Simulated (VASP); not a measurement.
A run of VASP 6.6.1 is set up as follows.

The input INCAR:

```
SYSTEM = Rh
ALGO = Normal
EDIFF = 1E-6
ENCUT = 520
GGA = PE
ISIF = 2
ISMEAR = 0
LASPH = .True.
LCHARG = .False.
LREAL = .False.
LWAVE = .False.
NBANDS = 14
NELM = 100
PREC = Accurate
SIGMA = 0.1
```

The input KPOINTS:

```
k-points
0
Gamma
  18 18 18
  0 0 0
```

File POSCAR:

```
Rh
1.0
    0.0000000000      1.9150547755      1.9150547755
    1.9150547755      0.0000000000      1.9150547755
    1.9150547755      1.9150547755      0.0000000000
Rh
1
Direct
    0.0000000000      0.0000000000      0.0000000000
```

Potentials or basis: VASP PAW PBE potentials, release 64 (Rh_pv).

The run is started by

```sh
$ cat potpaw_PBE.64/Rh_pv/POTCAR > POTCAR
$ mpirun -np 1 vasp_std > vasp.out
```

**Question.** What does it give for the band gap on the k mesh?

**Answer.** Zero (an odd number of electrons rules out a gap without spin polarisation).

**Question.** What does it give for the pressure?

**Answer.** 0.0 GPa.

Timing: the PBE single point behind this took 11 s on one MPI rank of Intel Xeon 6975P-C (Granite Rapids). The host was shared, so the time is rough.
